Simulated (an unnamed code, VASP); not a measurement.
**PbSe: VASP beside the unnamed code**

The input POSCAR:

```
PbSe
1.0
    0.0000000000      3.0696893648      3.0696893648
    3.0696893648      0.0000000000      3.0696893648
    3.0696893648      3.0696893648      0.0000000000
Pb Se
1 1
Direct
    0.0000000000      0.0000000000      0.0000000000
    0.5000000000      0.5000000000      0.5000000000
```

Contents of INCAR.step1:

```
SYSTEM = PbSe
PREC     = Accurate       ! precision mode
ENCUT    = 520            ! plane-wave cutoff, eV
EDIFF    = 1E-5           ! SCF threshold, eV
ISMEAR   = 0              ! smearing method
SIGMA    = 0.01           ! smearing width, eV
LREAL    = .FALSE.        ! projectors in reciprocal space
LASPH    = .TRUE.         ! aspherical terms in the spheres
NELM     = 80             ! most SCF steps
ALGO     = Normal         ! electronic algorithm
ISIF     = 2              ! what is computed and relaxed
LWAVE    = .TRUE.         ! write WAVECAR
LCHARG   = .FALSE.        ! write CHGCAR
GGA      = PE             ! functional
NBANDS   = 17             ! bands
```

The input INCAR.step2:

```
SYSTEM = PbSe
PREC     = Accurate       ! precision mode
ENCUT    = 520            ! plane-wave cutoff, eV
EDIFF    = 1E-6           ! SCF threshold, eV
ISMEAR   = 0              ! smearing method
SIGMA    = 0.01           ! smearing width, eV
LREAL    = .FALSE.        ! projectors in reciprocal space
LASPH    = .TRUE.         ! aspherical terms in the spheres
NELM     = 80             ! most SCF steps
ALGO     = Normal         ! electronic algorithm
ISIF     = 2              ! what is computed and relaxed
LWAVE    = .FALSE.        ! write WAVECAR
LCHARG   = .FALSE.        ! write CHGCAR
GGA      = PE             ! functional
LHFCALC  = .TRUE.         ! exact exchange
AEXX     = 1.0            ! exact-exchange fraction
ALDAC    = 0.0          
AGGAC    = 0.0          
PRECFOCK = Normal       
ISTART   = 1            
NBANDS   = 17             ! bands
```

Contents of KPOINTS:

```
Automatic mesh
0
G
  4 4 4
  0 0 0
```

Input for the unnamed code:

```yaml
crystal:
  lattice:
    - [0.0, 3.0696893648, 3.0696893648]
    - [3.0696893648, 0.0, 3.0696893648]
    - [3.0696893648, 3.0696893648, 0.0]
  atoms:
    - { symbol: Pb, position: [0.0, 0.0, 0.0] }
    - { symbol: Se, position: [0.5, 0.5, 0.5] }
kpoints:
  mp_grid: { grid: [4, 4, 4] }
hamiltonian:
  xc: hf
scf:
  occupations: { method: fixed }
  n_extra_bands: 4
output:
  forces: true
  stress: true
  eigenvalues: true
```

Alike in both runs: task single point; functional HF; k mesh 4 × 4 × 4; no spin polarisation.

|  | VASP | unnamed code |
| --- | --- | --- |
| version | VASP 6.6.1 | unnamed code |
| potentials or method | VASP PAW PBE potentials, release 64 (Pb_d, Se) | plane waves |
| plane-wave cutoff (eV) | 520 | 420 |
| occupations | gaussian, width 0.01 eV | fixed |
| valence electrons in the cell | 20 | 30 |

|  | VASP | unnamed code | unnamed code less VASP |
| --- | --- | --- | --- |
| gap on the k mesh at the Fermi level (eV) | 5.38 | 5.13 | -0.244 |
| pressure (GPa) | 6.4 | 7.3 | +0.91 |

VASP's potentials were made for PBE, not for HF. VASP's potentials hold 20 valence electrons a cell and the unnamed code's 30, so a difference there can come from the potentials and not from the codes. The unnamed code's warnings: stress exchange threshold loose, stress scf threshold loose.

The k mesh is coarse, so the values compare programs but aren't converged. Spin-orbit coupling is off throughout.

How long it took:

|  | VASP | unnamed code |
| --- | --- | --- |
| wall time | not given | 16 s |
| run on | 1 core | 4 threads |
| processor | Intel Xeon 8259CL | Arm Neoverse N1 |
| launch command | `mpirun -np 1 vasp_std > vasp.out` | `dft run input.yaml --threads 4 --pin off --max-ram 3686MiB --backend cpu --events-out ev --progress --plain --runs-dir out` |

Each run was timed once on a shared host, so it is rough. A run may also have computed things that aren't shown. The unnamed code was a development build. These times show the scale of the cost.
